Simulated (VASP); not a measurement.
# Nb2WSe5 (P6/mmm) in VASP: notebook

The runs below take Nb2WSe5 through single point, with PBE.

All numbers are computed with VASP 6.6.1; they aren't measurements. Logs are shortened: lines on timing, memory, paths and dates and some standing lists are left out, and cuts for length are marked.

**1. The cell of the first run**

The structure is hexagonal, space group P6/mmm (No. 191). The conventional cell has a = 4.800 Å, b = 4.800 Å, c = 9.351 Å, α = 90.00°, β = 90.00°, γ = 120.00°. Nb (site symmetry -6m2) has 2 Se at 2.65 Å and 3 Nb at 2.77 Å and 3 W at 2.77 Å within 3.5 Å. W (site symmetry 6/mmm) has 6 Nb at 2.77 Å and 12 Se at 3.84 Å within 3.9 Å. Within 3.5 Å of Se (site symmetry 3m) lie 1 Nb at 2.65 Å and 6 Se at 2.77 to 3.43 Å. Se (site symmetry 6/mmm) has 18 Se at 3.43 to 4.80 Å and 2 W at 4.68 Å within 4.9 Å.

The cell was generated, and may not be a known phase.

**2. Single point, PBE**

INCAR reads:

```
PREC = Accurate
ENCUT = 500
EDIFF = 1E-6
ISMEAR = 0
SIGMA = 0.15
LREAL = False
LASPH = True
NELM = 120
ALGO = Normal
ISIF = 2
LWAVE = False
LCHARG = True
GGA = PE
LELF = True
LVHAR = True
NBANDS = 45
GGA_COMPAT = False
```

KPOINTS reads:

```
Automatic mesh
0
Gamma
  3 3 1
```

POSCAR reads:

```
Nb2WSe5
1.0
    4.8001990236     -0.0000000029      0.0000000000
   -2.4000995093      4.1570942991      0.0000000000
    0.0000000000      0.0000000000      9.3513304210
Nb W Se
2 1 5
Direct
    0.3333333333      0.6666666667      0.0000000000
    0.6666666667      0.3333333333      0.0000000000
    0.0000000000      0.0000000000      0.0000000000
    0.3333333333      0.6666666667      0.2839071672
    0.6666666667      0.3333333333      0.2839071672
    0.6666666667      0.3333333333      0.7160928328
    0.3333333333      0.6666666667      0.7160928328
    0.0000000000      0.0000000000      0.5000000000
```

Potentials or basis: VASP PAW PBE potentials, release 64 (Nb_sv, W_sv, Se).

The run is started by

```console
$ cat potpaw_PBE.64/Nb_sv/POTCAR potpaw_PBE.64/W_sv/POTCAR potpaw_PBE.64/Se/POTCAR > POTCAR
$ mpirun -np 1 vasp_std > vasp.out
```

OUTCAR:

```text
PREC = Accurate
   ENCUT = 500
   EDIFF = 1E-6
   ISMEAR = 0
   LREAL = False
   LASPH = True
   NELM = 120
   ISIF = 2
   GGA = PE

 ion  position               nearest neighbor table
   1  0.333  0.667  0.000-   4 2.65   7 2.65   2 2.77   2 2.77   3 2.77   3 2.77   3 2.77   2 2.77

   2  0.667  0.333  0.000-   5 2.65   6 2.65   1 2.77   1 2.77   3 2.77   3 2.77   3 2.77   1 2.77

   3  0.000  0.000  0.000-   1 2.77   2 2.77   1 2.77   2 2.77   2 2.77   1 2.77
   4  0.333  0.667  0.284-   1 2.65   5 2.77   5 2.77   5 2.77
   5  0.667  0.333  0.284-   2 2.65   4 2.77   4 2.77   4 2.77
   6  0.667  0.333  0.716-   2 2.65   7 2.77   7 2.77   7 2.77
   7  0.333  0.667  0.716-   1 2.65   6 2.77   6 2.77   6 2.77
   8  0.000  0.000  0.500-

  LATTYP: Found a hexagonal cell.
 ALAT       =     4.8001990236
 C/A-ratio  =     1.9481130626

  Lattice vectors:

 A1 = (   4.8001990236,  -0.0000000029,   0.0000000000)
 A2 = (  -2.4000995093,   4.1570942991,   0.0000000000)
 A3 = (   0.0000000000,   0.0000000000,   9.3513304210)

Analysis of symmetry for initial positions (statically):
=====================================================================
 Subroutine PRICEL returns:
 Original cell was already a primitive cell.

 Routine SETGRP: Setting up the symmetry group for a
 hexagonal supercell.

 Subroutine GETGRP returns: Found 24 space group operations
 (whereof 24 operations were pure point group operations)
 out of a pool of 24 trial point group operations.

The static configuration has the point symmetry D_6h.

Analysis of symmetry for dynamics (positions and initial velocities):
=====================================================================
 Subroutine PRICEL returns:
 Original cell was already a primitive cell.

 Routine SETGRP: Setting up the symmetry group for a
 hexagonal supercell.

 Subroutine GETGRP returns: Found 24 space group operations
 (whereof 24 operations were pure point group operations)
 out of a pool of 24 trial point group operations.

The dynamic configuration has the point symmetry D_6h.

 Subroutine INISYM returns: Found 24 space group operations
 (whereof 24 operations are pure point group operations),
 and found     1 'primitive' translations

----------------------------------------------------------------------------------------

                                     Primitive cell

  volume of cell :     186.6047

  direct lattice vectors                    reciprocal lattice vectors
     4.800199024 -0.000000003  0.000000000     0.208324696  0.120276319  0.000000000
    -2.400099509  4.157094299  0.000000000     0.000000000  0.240552638  0.000000000
     0.000000000  0.000000000  9.351330421     0.000000000  0.000000000  0.106936656

  length of vectors
     4.800199024  4.800199024  9.351330421     0.240552638  0.240552638  0.106936656

  position of ions in fractional coordinates (direct lattice)
     0.333333333  0.666666667  0.000000000
     0.666666667  0.333333333  0.000000000
     0.000000000  0.000000000  0.000000000
     0.333333333  0.666666667  0.283907167
     0.666666667  0.333333333  0.283907167
     0.666666667  0.333333333  0.716092833
     0.333333333  0.666666667  0.716092833
     0.000000000  0.000000000  0.500000000

  ion indices of the primitive-cell ions
   primitive index   ion index
                 1           1
                 2           2
                 3           3
                 4           4
                 5           5
                 6           6
                 7           7
                 8           8

----------------------------------------------------------------------------------------

 KPOINTS: Automatic mesh

Automatic generation of k-mesh.
 Grid dimensions read from file:
 generate k-points for:    3    3    1

 Generating k-lattice:

  Cartesian coordinates                     Fractional coordinates (reciprocal lattice)
     0.069441565  0.040092106  0.000000000     0.333333333  0.000000000  0.000000000
     0.000000000  0.080184213  0.000000000     0.000000000  0.333333333  0.000000000
     0.000000000  0.000000000  0.106936656     0.000000000  0.000000000  1.000000000

  Length of vectors
     0.080184213  0.080184213  0.106936656

  Shift w.r.t. Gamma in fractional coordinates (k-lattice)
     0.000000000  0.000000000  0.000000000

 Subroutine IBZKPT returns following result:
 ===========================================

 Found      3 irreducible k-points:

 Following reciprocal coordinates:
            Coordinates               Weight
  0.000000  0.000000  0.000000      1.000000
  0.333333  0.000000  0.000000      6.000000
  0.333333  0.333333  0.000000      2.000000
   k-points           NKPTS =      3   k-points in BZ     NKDIM =      3   number of bands    NBANDS=     45
   number of dos      NEDOS =    301   number of ions     NIONS =      8
   total plane-waves  NPLWV =  90720
   dimension x,y,z NGX =    36 NGY =   36 NGZ =   70
   dimension x,y,z NGXF=    72 NGYF=   72 NGZF=  140
   ions per type =               2   1   5
   NGX,Y,Z   is equivalent  to a cutoff of  12.47, 12.47, 12.44 a.u.
   NGXF,Y,Z  is equivalent  to a cutoff of  24.94, 24.94, 24.89 a.u.
 SYSTEM =  unknown system
   PREC   = accura    normal or accurate (medium, high low for compatibility)
   ISTART =      0    job   : 0-new  1-cont  2-samecut
   ICHARG =      2    charge: 1-file 2-atom 10-const
   ISPIN  =      1    spin polarized calculation?
   LNONCOLLINEAR =      F non collinear calculations
   LSORBIT =      F    spin-orbit coupling
   LASPH  =      T    aspherical Exc in radial PAW
   ENCUT  =  500.0 eV  36.75 Ry    6.06 a.u.   8.75  8.75 17.05*2*pi/ulx,y,z
   NELM   =    120;   NELMIN=  2; NELMDL= -5     # of ELM steps
   EDIFF  = 0.1E-05   stopping-criterion for ELM
   LREAL  =      F    real-space projection
   EDIFFG = 0.1E-04   stopping-criterion for IOM
   NSW    =      0    number of steps for IOM
   IBRION =     -1    ionic relax: 0-MD 1-quasi-New 2-CG
   NFREE  =      0    steps in history (QN), initial steepest desc. (CG)
   ISIF   =      2    stress and relaxation
   ISYM   =      2    0-nonsym 1-usesym 2-fastsym
   POTIM  = 0.5000    time-step for ionic-motion
   TEBEG  =    0.0;   TEEND  =   0.0 temperature during run
   PSTRESS=    0.0 pullay stress
   NELECT =      70.0000    total number of electrons
   NUPDOWN=      -1.0000    fix difference up-down
   EMIN   =  10.00;   EMAX   =-10.00  energy-range for DOS
   EFERMI =   0.00;   METHOD = LEGACY
   ISMEAR =     0;   SIGMA  =   0.15  broadening in eV -4-tet -1-fermi 0-gaus
   EFERMI_NEDOS =   21; number of points for ismear=-14 and -15
   IALGO  =     38    algorithm
   IMIX   =      4    mixing-type and parameters
     AMIX     =   0.40;   BMIX     =  1.00
     AMIX_MAG =   1.60;   BMIX_MAG =  1.00
  volume/ion in A,a.u.               =      23.33       157.41
  Fermi-wavevector in a.u.,A,eV,Ry     =   1.180683  2.231167 18.966692  1.394013
  Thomas-Fermi vector in A             =   2.316971
   LORBIT       =      0    0 simple, 1 ext, 2 COOP (PROOUT), +10 PAW based schemes
   GGA     = PE    functional components
   LHFCALC =     F    Hartree Fock is set to
   AEXX    =    0.0000 exact exchange contribution
   IVDW    =     0    specifies the selected vdW correction
   LEPSILON=     F    determine dielectric tensor
   LRPA    =     F    only Hartree local field effects (RPA)
 non-spin polarized calculation
 Gauss-broadening in eV      SIGMA  =   0.15
  energy-cutoff  :      500.00
  volume of cell :      186.60
 maximum number of plane-waves:      4743
 NGX is ok and might be reduce to    36

 number of electron      70.0000004 magnetization

 Free energy of the ion-electron system (eV)
  ---------------------------------------------------
  ext. energy  EPLUGINS =         0.00000000
  ---------------------------------------------------
  free energy    TOTEN  =       -44.66862751 eV

  energy without entropy =      -44.48982945  energy(sigma->0) =      -44.57922848

 E-fermi :   5.1105     XC(G=0): -10.2018

 val. band max:        5.0697483756   @ k =   0.0000   0.0000   0.0000
 cond. band min:       5.1254107997   @ k =   0.3333   0.3333   0.0000
 fundamental gap:      0.0556624240
 Fermi energy:         5.1104608282

 k-point     1 :       0.0000    0.0000    0.0000
  band No.  band energies     occupation
      1     -68.5909      2.00000
      2     -49.4224      2.00000
      3     -49.2006      2.00000
      4     -33.1008      2.00000
      5     -32.6718      2.00000
      6     -32.6718      2.00000
      7     -25.7921      2.00000
      8     -25.7921      2.00000
      9     -25.6622      2.00000
     10     -25.4481      2.00000
     11     -24.9645      2.00000
     12     -24.9645      2.00000
     13      -9.5806      2.00000
     14      -9.2472      2.00000
     15      -6.2701      2.00000
     16      -5.9188      2.00000
     17      -5.6866      2.00000
     18      -0.4427      2.00000
     19       0.8069      2.00000
     20       0.8069      2.00000
     21       0.9391      2.00000
     22       0.9391      2.00000
     23       1.2195      2.00000
     24       1.4582      2.00000
     25       3.1552      2.00000
     26       3.3570      2.00000
     27       3.3570      2.00000
     28       3.4501      2.00000
     29       3.4501      2.00000
     30       4.4936      2.00000
     31       4.7132      1.99982
     32       4.7132      1.99982
     33       4.9212      1.92558
     34       4.9212      1.92558
     35       4.9980      1.71113
     36       5.0697      1.29890
     37       5.0697      1.29890
     38       5.3685      0.01497
     39       5.7293      0.00000
     40       5.7293      0.00000
     41       5.8875      0.00000
     42       5.8875      0.00000
     43       6.5919      0.00000
     44       6.5919      0.00000
     45       8.0465      0.00000

 k-point     2 :       0.3333    0.0000    0.0000
  band No.  band energies     occupation
      1     -68.5909      2.00000
      2     -49.3775      2.00000
      3     -49.2485      2.00000
      4     -33.1001      2.00000
      5     -32.6778      2.00000
      6     -32.6569      2.00000
      7     -25.7985      2.00000
      8     -25.6456      2.00000
      9     -25.6190      2.00000
     10     -25.4943      2.00000
     11     -25.1354      2.00000
     12     -24.9375      2.00000
     13      -8.9785      2.00000
     14      -8.6984      2.00000
     15      -7.0372      2.00000
     16      -6.7763      2.00000
     17      -6.2821      2.00000
     18       0.1894      2.00000
     19       0.1913      2.00000
     20       0.3028      2.00000
     21       1.0872      2.00000
     22       1.4719      2.00000
     23       1.8899      2.00000
     24       1.9739      2.00000
     25       2.0328      2.00000
     26       2.5162      2.00000
     27       3.2497      2.00000
     28       3.5749      2.00000
     29       3.6655      2.00000
     30       4.1758      2.00000
     31       4.4725      2.00000
     32       4.5526      2.00000
     33       4.5605      2.00000
     34       4.7182      1.99978
     35       4.9766      1.79307
     36       5.0562      1.39130
     37       5.6325      0.00000
     38       5.7380      0.00000
     39       6.2164      0.00000
     40       6.5288      0.00000
     41       6.5409      0.00000
     42       7.1745      0.00000
     43       7.2472      0.00000
     44       7.6839      0.00000
     45       7.9818      0.00000

 k-point     3 :       0.3333    0.3333    0.0000
  band No.  band energies     occupation
      1     -68.5908      2.00000
      2     -49.3138      2.00000
      3     -49.3138      2.00000
      4     -33.0998      2.00000
      5     -32.6640      2.00000
      6     -32.6640      2.00000
      7     -25.8982      2.00000
      8     -25.5574      2.00000
      9     -25.5574      2.00000
     10     -25.3672      2.00000
     11     -25.3672      2.00000
     12     -24.8834      2.00000
     13      -8.0631      2.00000
     14      -8.0631      2.00000
     15      -7.8422      2.00000
     16      -7.8422      2.00000
     17      -6.4360      2.00000
     18      -0.5846      2.00000
     19      -0.1002      2.00000
     20       0.9988      2.00000
     21       0.9988      2.00000
     22       1.6826      2.00000
     23       2.1953      2.00000
     24       2.1953      2.00000
     25       2.3019      2.00000
     26       2.3019      2.00000
     27       3.3243      2.00000
     28       3.3243      2.00000
     29       3.4720      2.00000
     30       3.4720      2.00000
     31       3.6743      2.00000
     32       5.1254      0.88791
     33       5.1364      0.80661
     34       5.1364      0.80661
     35       5.1367      0.80472
     36       5.3448      0.02717
     37       5.3448      0.02717
     38       6.3337      0.00000
     39       6.6885      0.00000
     40       6.6885      0.00000
     41       7.0885      0.00000
     42       7.8450      0.00000
     43       7.8744      0.00000
     44       7.8744      0.00000
     45       9.0475      0.00000

------------------------ aborting loop because EDIFF is reached ----------------------------------------

  FORCE on cell =-STRESS in cart. coord.  units (eV):
  Direction    XX          YY          ZZ          XY          YZ          ZX
  --------------------------------------------------------------------------------------
  -------------------------------------------------------------------------------------
  Total        0.3666990      0.3666990     -0.5428728     -0.0000000      0.0000000     -0.0000000
  in kB        3.1484574      3.1484574     -4.6610753     -0.0000000      0.0000000     -0.0000000
  external PRESSURE =       0.5452798 kB  Pullay stress =       0.0000000 kB

 VOLUME and BASIS-vectors are now :
 -----------------------------------------------------------------------------
  energy-cutoff  :      500.00
  volume of cell :      186.60
      direct lattice vectors                 reciprocal lattice vectors
     4.800199024 -0.000000003  0.000000000     0.208324696  0.120276319  0.000000000
    -2.400099509  4.157094299  0.000000000     0.000000000  0.240552638  0.000000000
     0.000000000  0.000000000  9.351330421     0.000000000  0.000000000  0.106936656

 POSITION                                       TOTAL-FORCE (eV/Angst)
 -----------------------------------------------------------------------------------
      0.00000      2.77140      0.00000         0.000000     -0.000000      0.000000
      2.40010      1.38570      0.00000        -0.000000      0.000000     -0.000000
      0.00000      0.00000      0.00000        -0.000000      0.000000      0.000000
      0.00000      2.77140      2.65491        -0.000000     -0.000000     -0.019032
      2.40010      1.38570      2.65491         0.000000     -0.000000     -0.019032
      2.40010      1.38570      6.69642         0.000000     -0.000000      0.019032
      0.00000      2.77140      6.69642        -0.000000      0.000000      0.019032
      0.00000      0.00000      4.67567        -0.000000      0.000000      0.000000
 -----------------------------------------------------------------------------------
    total drift:                                0.000000      0.000000      0.000000

  FREE ENERGIE OF THE ION-ELECTRON SYSTEM (eV)
  ---------------------------------------------------
  free  energy   TOTEN  =       -44.6686275080 eV

  energy  without entropy=      -44.4898294548  energy(sigma->0) =      -44.57922848
```

Wall time 54 s (1 thread of Intel Xeon (Emerald Rapids), shared host); peak memory 0.29 GiB.

Results:

```yaml
Free_energy: -44.6686 eV
Pressure: 0.1 GPa
Largest_force: 0.019 eV/Å
Band_gap_on_the_k_mesh: zero (bands 35 and 36 overlap by 0.08 eV)
```

Forces on the atoms (eV/Å):
```
Nb   0.000  0.000  0.000
Nb   0.000  0.000  0.000
W    0.000  0.000  0.000
Se   0.000  0.000 -0.019
Se   0.000  0.000 -0.019
Se   0.000  0.000  0.019
Se   0.000  0.000  0.019
Se   0.000  0.000  0.000
```

Stress tensor (GPa, compression positive):
```
 0.31  0.00  0.00
 0.00  0.31  0.00
 0.00  0.00 -0.47
```

Levels at points of the mesh, in eV from the Fermi level:
| k point | band 32 | band 33 | band 34 | band 35 | band 36 | band 37 | band 38 | band 39 | band 40 | band 41 |
| --- | --- | --- | --- | --- | --- | --- | --- | --- | --- | --- |
| (0.00, 0.00, 0.00) | -0.40 | -0.19 | -0.19 | -0.11 | -0.04 | -0.04 | 0.26 | 0.62 | 0.62 | 0.78 |

Caveat: the k points lie up to 0.67 Å⁻¹ apart; spin-orbit coupling is left out, which moves the levels of the heavy elements.

(Continued in part 2 of 2.)

The gap in the log of VASP goes by the Fermi energy; the results here count the filled bands.